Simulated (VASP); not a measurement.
# ZrS2 in VASP: a series of runs

ZrS2 is run at these levels: LDA; tasks: single point.

All numbers are computed with VASP 6.6.1; they aren't measurements. Logs are shortened: lines on timing, memory, paths and dates and some standing lists are left out, and cuts for length are marked.

## (1) The cell of the first run

The cell holds a slab with vacuum, 27 atoms: a = 11.040 Å, b = 11.040 Å, c = 13.900 Å, α = 90.00°, β = 90.00°, γ = 120.00°.

## (2) Single point, LDA

INCAR reads:

```
SYSTEM = ZrS2
PREC = Accurate ; ENCUT = 400
EDIFF = 1E-6 ; ISMEAR = -1
SIGMA = 0.05 ; LREAL = .False.
LASPH = .True. ; NELM = 120
ALGO = Normal ; ISIF = 2
LWAVE = .False. ; LCHARG = .True.
GGA = CA ; LELF = .True.
LVHAR = .True. ; NBANDS = 127
GGA_COMPAT = .False. ; NELMDL = -8
```

KPOINTS reads:

```
regular mesh
0
Gamma
  1 1 1
  0 0 0
```

POSCAR reads:

```
ZrS2
1.0
   11.0400000000      0.0000000000      0.0000000000
   -5.5200000000      9.5609200000      0.0000000000
    0.0000000000      0.0000000000     13.9000000000
Zr S
9 18
Direct
   -0.0090323996     -0.0005647992      0.1549136691
    0.0157060536      0.3405425419      0.1935467626
    0.0069800107      0.6830723403      0.1677985612
    0.3424770052      0.0131786481      0.1760647482
    0.3533959399      0.3245817348      0.1923956835
    0.3281685070      0.6703225213      0.2182589928
    0.6694925007      0.0115574652      0.1684460432
    0.7005868863      0.3470795697      0.2218489209
    0.6525768604      0.6568928513      0.1830503597
    0.2221010161      0.0995824670      0.2817050360
    0.1286414976      0.2425185024      0.0831798561
    0.2321743371      0.4267580944      0.2984028777
    0.1331570577      0.5593394778      0.0904388489
    0.2173991890      0.7915556244      0.2901582734
    0.1332784194      0.8986582881      0.0695395683
    0.5719482846      0.1010885982      0.2815179856
    0.4823513098      0.2412424746      0.0900647482
    0.5815402763      0.4512327266      0.3006115108
    0.4371468255      0.5369566945      0.0893237410
    0.5712329416      0.7806361731      0.2879496403
    0.4397251136      0.8577835606      0.0921366906
    0.8955503460      0.0967166340      0.2643812950
    0.7951842288      0.2418177330      0.0908345324
    0.9273433949      0.4703208478      0.2925755396
    0.7757472917      0.5358061776      0.0904676259
    0.9155391196      0.7876543262      0.2794676259
    0.7544959231      0.8635570635      0.0762805755
```

Potentials or basis: VASP PAW LDA potentials, release 64 (Zr_sv, S).

Command:

```sh
$ cat potpaw_LDA.64/Zr_sv/POTCAR potpaw_LDA.64/S/POTCAR > POTCAR
$ mpirun -np 1 vasp_gam > vasp.out
```

OUTCAR:

```text
SYSTEM = ZrS2
   PREC = Accurate
   ENCUT = 400
   EDIFF = 1E-6
   ISMEAR = -1
   LREAL = .False.
   LASPH = .True.
   NELM = 120
   ISIF = 2
   GGA = CA
   NELMDL = -8

 ion  position               nearest neighbor table
   1  0.991  0.999  0.155-  22 2.39  27 2.52  11 2.54  15 2.62  26 2.69  10 2.83   3 3.59   7 3.62
                             2 3.68   9 3.78   4 3.82   5 3.85
   2  0.016  0.341  0.194-  24 2.51  22 2.53  11 2.54  13 2.54  12 2.54  23 2.55   8 3.54   6 3.57
                             1 3.68   7 3.75   5 3.82   3 3.85
   3  0.007  0.683  0.168-  26 2.43  15 2.48  25 2.48  13 2.62  14 2.63  24 2.69   1 3.59   8 3.64
                             4 3.68   6 3.69   9 3.78   2 3.85
   4  0.342  0.013  0.176-  10 2.47  15 2.49  17 2.50  14 2.65  16 2.66  21 2.70   5 3.39   7 3.62
                             3 3.68   6 3.75   1 3.82   8 3.88
   5  0.353  0.325  0.192-  17 2.49  10 2.49  19 2.50  12 2.60  11 2.65  18 2.65   4 3.39   9 3.50
                             8 3.74   2 3.82   1 3.85
   6  0.328  0.670  0.218-  14 2.43  21 2.51  20 2.52  13 2.58  12 2.60  19 2.93   2 3.57   3 3.69
                             9 3.69   4 3.75   7 3.83
   7  0.669  0.012  0.168-  16 2.38  23 2.45  21 2.48  22 2.56  27 2.59  20 2.77   4 3.62   8 3.62
                             1 3.62   2 3.75   6 3.83   9 3.83
   8  0.701  0.347  0.222-  24 2.38  18 2.40  16 2.49  25 2.58  23 2.64  17 2.78   2 3.54   7 3.62
                             3 3.64   5 3.74   9 3.75   4 3.88
   9  0.653  0.657  0.183-  19 2.44  20 2.45  27 2.47  18 2.58  25 2.67  26 2.85   5 3.50   6 3.69
[... 5 lines left out ...]
  14  0.217  0.792  0.290-   6 2.43   3 2.63   4 2.65
  15  0.133  0.899  0.070-   3 2.48   4 2.49   1 2.62
[... 10 lines left out ...]
  26  0.916  0.788  0.279-   3 2.43   1 2.69   9 2.85
  27  0.754  0.864  0.076-   9 2.47   1 2.52   7 2.59

  LATTYP: Found a hexagonal cell.
 ALAT       =    11.0400000000
 C/A-ratio  =     1.2590579710

  Lattice vectors:

 A1 = (  11.0400000000,   0.0000000000,   0.0000000000)
 A2 = (  -5.5200000000,   9.5609200000,   0.0000000000)
 A3 = (   0.0000000000,   0.0000000000,  13.9000000000)

Analysis of symmetry for initial positions (statically):
=====================================================================
 Subroutine PRICEL returns:
 Original cell was already a primitive cell.

 Routine SETGRP: Setting up the symmetry group for a
 hexagonal supercell.

 Subroutine GETGRP returns: Found  1 space group operations
 (whereof  1 operations were pure point group operations)
 out of a pool of 24 trial point group operations.

The static configuration has the point symmetry C_1 .

[... 144 lines left out ...]
   ISIF   =      2    stress and relaxation
   ISYM   =      2    0-nonsym 1-usesym 2-fastsym
   POTIM  = 0.5000    time-step for ionic-motion
   TEBEG  =    0.0;   TEEND  =   0.0 temperature during run
   PSTRESS=    0.0 pullay stress
   NELECT =     216.0000    total number of electrons
   NUPDOWN=      -1.0000    fix difference up-down
   EMIN   =  10.00;   EMAX   =-10.00  energy-range for DOS
   EFERMI =   0.00;   METHOD = LEGACY
   ISMEAR =    -1;   SIGMA  =   0.05  broadening in eV -4-tet -1-fermi 0-gaus
   EFERMI_NEDOS =   21; number of points for ismear=-14 and -15
   IALGO  =     38    algorithm
   IMIX   =      4    mixing-type and parameters
     AMIX     =   0.40;   BMIX     =  1.00
     AMIX_MAG =   1.60;   BMIX_MAG =  1.00
  volume/ion in A,a.u.               =      54.34       366.70
  Fermi-wavevector in a.u.,A,eV,Ry     =   0.864433  1.633542 10.166888  0.747245
  Thomas-Fermi vector in A             =   1.982530
   LORBIT       =      0    0 simple, 1 ext, 2 COOP (PROOUT), +10 PAW based schemes
   GGA     = CA    functional components
   LHFCALC =     F    Hartree Fock is set to
   AEXX    =    0.0000 exact exchange contribution
   IVDW    =     0    specifies the selected vdW correction
   LEPSILON=     F    determine dielectric tensor
   LRPA    =     F    only Hartree local field effects (RPA)
 non-spin polarized calculation
  energy-cutoff  :      400.00
  volume of cell :     1467.18
 maximum number of plane-waves:     13289
   NGX = 37   NGY = 37   NGZ = 45

 number of electron     215.9999996 magnetization

 Free energy of the ion-electron system (eV)
  ---------------------------------------------------
  ext. energy  EPLUGINS =         0.00000000
  ---------------------------------------------------
  free energy    TOTEN  =      -206.11978787 eV

  energy without entropy =     -206.11977739  energy(sigma->0) =     -206.11978263

 E-fermi :  -1.3036     XC(G=0):  -4.7714

 val. band max:       -1.9556819990   @ k =   0.0000   0.0000   0.0000
 cond. band min:      -0.6496995807   @ k =   0.0000   0.0000   0.0000
 fundamental gap:      1.3059824183
 Fermi energy:        -1.3036009908

 k-point     1 :       0.0000    0.0000    0.0000
  band No.  band energies     occupation
      1     -50.5971      2.00000
      2     -50.5420      2.00000
      3     -50.4679      2.00000
      4     -50.4368      2.00000
      5     -50.3971      2.00000
      6     -50.3677      2.00000
[... 112 lines left out ...]
    119       0.5908      0.00000
    120       0.7076      0.00000
 [bands above 120 left out]

------------------------ aborting loop because EDIFF is reached ----------------------------------------

  FORCE on cell =-STRESS in cart. coord.  units (eV):
  Direction    XX          YY          ZZ          XY          YZ          ZX
  --------------------------------------------------------------------------------------
  -------------------------------------------------------------------------------------
  Total       -6.5953375     -6.1900331     -2.3137635     -1.9214350      0.3180581     -5.5226544
  in kB       -7.2021813     -6.7595844     -2.5266552     -2.0982282      0.3473230     -6.0307995
  external PRESSURE =      -5.4961403 kB  Pullay stress =       0.0000000 kB

 VOLUME and BASIS-vectors are now :
 -----------------------------------------------------------------------------
  energy-cutoff  :      400.00
  volume of cell :     1467.18
      direct lattice vectors                 reciprocal lattice vectors
    11.040000000  0.000000000  0.000000000     0.090579710  0.052296223  0.000000000
    -5.520000000  9.560920000  0.000000000     0.000000000  0.104592445  0.000000000
     0.000000000  0.000000000 13.900000000     0.000000000  0.000000000  0.071942446

 POSITION                                       TOTAL-FORCE (eV/Angst)
 -----------------------------------------------------------------------------------
      5.42340      9.55552      2.15330         0.455126     -0.139243      0.244187
     -1.70640      3.25590      2.69030         0.484250      0.186420     -0.328681
     -3.69350      6.53080      2.33240        -0.178360     -0.302447      0.191674
      3.70820      0.12600      2.44730         0.359826     -0.099166      0.159712
      2.10980      3.10330      2.67430        -0.701224      0.388580     -0.057172
     -0.07720      6.40890      3.03380         0.085221     -0.116661     -0.452285
[... 19 lines left out ...]
      5.75970      7.53070      3.88460        -0.488294      0.249040     -0.852883
      3.56280      8.25640      1.06030         0.829995      0.696522     -0.430873
 -----------------------------------------------------------------------------------
    total drift:                                0.000852     -0.000736      0.000569

  FREE ENERGIE OF THE ION-ELECTRON SYSTEM (eV)
  ---------------------------------------------------
  free  energy   TOTEN  =      -206.1197878705 eV

  energy  without entropy=     -206.1197773863  energy(sigma->0) =     -206.11978263
```

OSZICAR:

```text
N       E                     dE             d eps       ncg     rms          rms(c)
DAV:   1     0.211191389367E+04    0.21119E+04   -0.96036E+04   286   0.121E+03
DAV:   2     0.288511470366E+02   -0.20831E+04   -0.20368E+04   325   0.342E+02
DAV:   3    -0.202634863061E+03   -0.23149E+03   -0.22926E+03   316   0.103E+02
[... 18 lines left out ...]
DAV:  22    -0.206119723949E+03   -0.19156E-03   -0.53063E-06   236   0.322E-03    0.441E-03
DAV:  23    -0.206119778639E+03   -0.54690E-04   -0.19549E-06   212   0.207E-03    0.195E-03
DAV:  24    -0.206119785062E+03   -0.64235E-05   -0.16110E-07   172   0.852E-04    0.112E-03
DAV:  25    -0.206119786954E+03   -0.18919E-05   -0.83129E-08   164   0.555E-04    0.404E-04
DAV:  26    -0.206119787871E+03   -0.91625E-06   -0.40693E-08   156   0.398E-04
   1 F= -.20611979E+03 E0= -.20611978E+03  d E =-.104843E-04
```

It took 2.9 min on 1 thread of Intel Xeon 6975P-C (Granite Rapids), shared host; peak memory 0.65 GiB.

Results:

```
Free energy   : -206.1198 eV
Largest force : 1.421 eV/Å
```

Forces in eV/Å, atoms in the order of the input:
```
Zr   0.455 -0.139  0.244
Zr   0.484  0.186 -0.329
Zr  -0.178 -0.302  0.192
Zr   0.360 -0.099  0.160
Zr  -0.701  0.389 -0.057
Zr   0.085 -0.117 -0.452
Zr   0.469 -0.413 -0.230
Zr  -0.336 -0.163 -1.371
Zr   0.411 -0.040  0.233
S    0.134 -0.131 -0.482
S    0.508 -0.565  0.119
S   -0.281  0.343 -0.204
S    0.262 -0.122  0.507
S    0.519 -0.124 -0.070
S   -0.125 -0.130 -0.213
S   -0.887 -0.068  0.725
S   -0.341 -0.707  0.537
S   -1.137  0.108  0.014
S    0.364  0.509  0.403
S   -0.007  0.045  0.126
S   -0.345  0.509 -0.059
S   -0.244 -0.076  0.859
S   -0.123 -0.075 -0.025
S    0.117  0.030  0.382
S    0.196  0.208  0.275
S   -0.488  0.249 -0.853
S    0.830  0.697 -0.431
```

Caveat: the k points lie up to 0.66 Å⁻¹ apart; the atoms stand as in a frame of molecular dynamics; there is no dipole correction, which matters where the two faces differ.

## (3) Single point, LDA

INCAR reads:

```
  ALGO = Normal
  EDIFF = 1E-6
  ENCUT = 400
  GGA_COMPAT = F
  ISIF = 2
  ISMEAR = -1
  LASPH = T
  LCHARG = T
  LELF = T
  LREAL = F
  LVHAR = T
  LWAVE = F
  NBANDS = 127
  NELM = 120
  NELMDL = -8
  PREC = Accurate
  SIGMA = 0.05
```

KPOINTS reads:

```
k-points
0
Gamma
  1 1 1
```

POSCAR reads:

```
ZrS2
1.0
   11.0400000000      0.0000000000      0.0000000000
   -5.5200000000      9.5609200000      0.0000000000
    0.0000000000      0.0000000000     13.9000000000
Zr S
9 18
Direct
   -0.0074079280     -0.0176238270      0.1745035971
    0.0155268648      0.3373943093      0.1597769784
   -0.0144713871      0.6594449070      0.1829856115
    0.3394385407      0.0050727336      0.1637266187
    0.3366969579      0.3314011622      0.1819928058
    0.3235294442      0.6675299030      0.2165107914
    0.6917986658      0.0300284910      0.1983093525
    0.6852075043      0.3480418202      0.2007913669
    0.6488591510      0.6631893165      0.2030503597
    0.2195277620      0.1049794371      0.2740359712
    0.1117347741      0.2189224468      0.0715827338
    0.2191197346      0.4192901938      0.2754820144
    0.1377859114      0.5750283446      0.0849784173
    0.2412809357      0.7945365090      0.2997985612
    0.1222888921      0.8823314074      0.0817697842
    0.5732246924      0.1319747472      0.2891294964
    0.4778216469      0.2403534388      0.0816402878
    0.5450846230      0.4396438836      0.2894172662
    0.4632728553      0.5700602034      0.0924676259
    0.5789622227      0.7958229961      0.3052805755
    0.4330293024      0.8609317932      0.1022589928
    0.9114783915      0.1116524351      0.2929208633
    0.7859319175      0.2447986177      0.0840503597
    0.9126190287      0.4657815357      0.2888201439
    0.7772397705      0.5697150483      0.0902805755
    0.9078896617      0.7998916422      0.2930863309
    0.7609996908      0.8865464830      0.0920071942
```

Potentials or basis: VASP PAW LDA potentials, release 64 (Zr_sv, S).

Command:

```sh
$ cat potpaw_LDA.64/Zr_sv/POTCAR potpaw_LDA.64/S/POTCAR > POTCAR
$ mpirun -np 1 vasp_gam > vasp.out
```

Wall time 2.9 min (1 thread of Intel Xeon 6975P-C (Granite Rapids), shared host); peak memory 0.65 GiB.

It converged, with:

```yaml
Free_energy: -205.6790 eV
Largest_force: 1.695 eV/Å
```

Forces on the atoms (eV/Å):
```
Zr  -0.464  0.538  0.046
Zr   0.259  0.273  0.694
Zr   0.533  0.882  0.356
Zr   0.528  0.578  1.298
Zr   0.706 -0.440 -1.284
Zr   0.759  0.542 -0.307
Zr   0.598 -1.024  0.083
Zr  -0.583 -0.186 -0.299
Zr   0.456  0.889  0.194
S    0.595  0.101 -0.271
S    0.382  0.066  0.008
S   -1.180  0.345  1.167
S   -0.455 -0.364  0.463
S   -0.817  0.461 -0.004
S   -0.716 -0.061 -0.761
S   -0.297 -0.647  0.162
S   -0.484 -0.439  0.273
S    0.398 -0.098  0.625
S   -0.574 -0.530 -0.149
S   -0.637 -0.085 -0.310
S    0.721  0.919 -0.415
S   -0.775  0.394 -1.207
S   -0.107 -0.851  0.167
S    0.205 -0.638  0.066
S    0.249 -0.230 -0.008
S    0.348 -0.834 -0.486
S    0.351  0.440 -0.101
```

Levels at points of the mesh, in eV from the Fermi level:
| k point | band 104 | band 105 | band 106 | band 107 | band 108 | band 109 | band 110 | band 111 | band 112 | band 113 |
| --- | --- | --- | --- | --- | --- | --- | --- | --- | --- | --- |
| (0.00, 0.00, 0.00) | -1.21 | -1.15 | -1.05 | -0.68 | -0.65 | 0.66 | 0.67 | 0.77 | 0.82 | 0.94 |

Caveat: the k points lie up to 0.66 Å⁻¹ apart; the atoms stand as in a frame of molecular dynamics; there is no dipole correction, which matters where the two faces differ.
